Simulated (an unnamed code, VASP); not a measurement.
# TiCo3 in VASP and in the unnamed code

The input INCAR:

```
PREC = Accurate
ENCUT = 520
EDIFF = 1E-6
ISMEAR = 0
SIGMA = 0.1
LREAL = F
LASPH = T
NELM = 150
ALGO = Fast
ISIF = 2
LWAVE = F
LCHARG = F
ISPIN = 2
MAGMOM = -0.34 1.19 1.14 1.16
LORBIT = 11
LMAXMIX = 4
GGA = PS
NBANDS = 32
```

File KPOINTS:

```
Automatic mesh
0
Gamma
  2 2 2
```

The input POSCAR:

```
TiCo3
1.0
    3.6591064345      0.0754268660     -0.0052925882
    0.0754268660      3.6456468905     -0.0024109302
   -0.0052925882     -0.0024109302      3.5996722567
Ti Co
1 3
Direct
    0.0075993681     -0.0237615617     -0.0192210298
    0.0298564329      0.4917147949      0.5033253057
    0.4901663622      0.0268329772      0.5525157989
    0.4890078737      0.5601020124      0.0495260390
```

Input for the unnamed code:

```yaml
crystal:
  lattice:
    - [3.6591064345, 0.075426866, -0.0052925882]
    - [0.075426866, 3.6456468905, -0.0024109302]
    - [-0.0052925882, -0.0024109302, 3.5996722567]
  atoms:
    - { symbol: Ti, position: [0.0075993681, -0.0237615617, -0.0192210298], spin: -0.34 }
    - { symbol: Co, position: [0.0298564329, 0.4917147949, 0.5033253057], spin: 1.19 }
    - { symbol: Co, position: [0.4901663622, 0.0268329772, 0.5525157989], spin: 1.14 }
    - { symbol: Co, position: [0.4890078737, 0.5601020124, 0.049526039], spin: 1.16 }
basis:
  ecutwfc: 420
kpoints:
  mp_grid: { grid: [2, 2, 2] }
hamiltonian:
  xc: pbesol
scf:
  occupations: { method: gaussian, width: 0.1 }
output:
  forces: true
  stress: true
  eigenvalues: true
  populations: true
magnetization:
  spin_polarized: true
```

Change from the starting cell: kmesh displaced: [2, 2, 2] Gamma-centred.

Alike in both runs: task single point; functional PBEsol; k mesh 2 × 2 × 2; occupations gaussian, width 0.1 eV; collinear spin.

|  | VASP | unnamed code |
| --- | --- | --- |
| version | VASP 6.6.1 | unnamed code |
| potentials or method | VASP PAW PBE potentials, release 64 (Ti_sv, Co), cutoff 520 eV | scalar-relativistic, plane waves, PAW |
| valence electrons in the cell | 39 | 63 |

The unnamed code gave:

| Item | Value |
| --- | --- |
| gap on the k mesh at the Fermi level (eV) | none |
| pressure (GPa) | -8.0 |
| traceless stress, the component that is largest in VASP (GPa) | -3.88 |
| rms of the force components (eV/Å) | 0.758 |
| net moment per atom (μB) | 0.63 |
| size of the moment on the site where the two differ most (μB) | 1.04 |

Task: Which values does VASP return?

Result: gap on the k mesh at the Fermi level (eV): none; pressure (GPa): -12.5; traceless stress, the component that is largest in VASP (GPa): -5.15; rms of the force components (eV/Å): 1.005; net moment per atom (μB): 0.13; size of the moment on the site where the two differ most (μB): 0.15.

The net moments are unlike, so the other rows may belong to different states. VASP's potentials were made for PBE, not for PBEsol. Site moments also hang on the region over which each program counts them. Atom by atom the forces differ by 0.316 eV/Å (rms over components). A gap of «none» marks a metal or a gap that the smearing closes. VASP's potentials hold 39 valence electrons a cell and the unnamed code's 63, so a difference there can come from the potentials and not from the codes.

The k mesh is coarse, so the values compare programs but aren't converged.

How long it took:

|  | VASP | unnamed code |
| --- | --- | --- |
| wall time | not given | 12 s |
| run on | 1 core | 1 thread |
| processor | Intel Xeon 8259CL | Intel Xeon Platinum 8259CL (Skylake/Cascade Lake) |
| launch command | `mpirun -np 1 vasp_std > vasp.out` | `dft run input.yaml --threads 1 --pin off --max-ram 2560MiB --backend cpu --events-out ev --progress --plain --runs-dir out` |

Each run was timed once on a host shared with other jobs, which can slow it. A run may also have computed things that aren't shown. The unnamed code was a development build. These times show the scale of the cost.
